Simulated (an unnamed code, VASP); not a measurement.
## One calculation of BaTe, two programs

```
CELL_PARAMETERS angstrom
0.00000 3.47137 3.47137
3.47137 0.00000 3.47137
3.47137 3.47137 0.00000
ATOMIC_POSITIONS crystal
Ba 0.00000 0.00000 0.00000
Te 0.50000 0.50000 0.50000
```

Alike in both runs: functional PBEsol; k mesh 10 × 10 × 10; occupations fermi-dirac, width 0.05 eV; no spin polarisation.

The unnamed code relaxed the structure, and its values are those at the end. VASP's run is a single point on that final structure, the one shown.

```csv
,VASP,unnamed code
version,VASP 6.6.1,unnamed code
potentials or method,"VASP PAW PBE potentials, release 64 (Ba_sv, Te)","PAW with the unnamed code's default frozen-core files, scalar-relativistic"
plane-wave cutoff (eV),520,420
valence electrons in the cell,16,26
```

```csv
,VASP,unnamed code,unnamed code less VASP
pressure (GPa),0.4,0.0,-0.38
```

VASP's potentials were made for PBE, not for PBEsol. The functional is the same, so the differences come from potentials, cutoffs and numerics. VASP's potentials hold 16 valence electrons a cell and the unnamed code's 26, so a difference there can come from the potentials and not from the codes.

Neither program's run includes spin-orbit coupling.

Run times:

|  | unnamed code | VASP |
| --- | --- | --- |
| wall time | 16 s | not given |
| run on | 1 thread | 1 core |
| processor | Arm Neoverse V1 | Intel Xeon 6975P-C (Granite Rapids) |
| launch command | `dft run input.yaml --threads 1 --pin off --max-ram 3072MiB --backend cpu --events-out ev --progress --plain --runs-dir out` | `mpirun -np 1 vasp_std > vasp.out` |

Each time is that of a single run on a shared host, so it is rough. The unnamed code's time covers its whole relaxation, of 4 steps. The unnamed code was a development build.
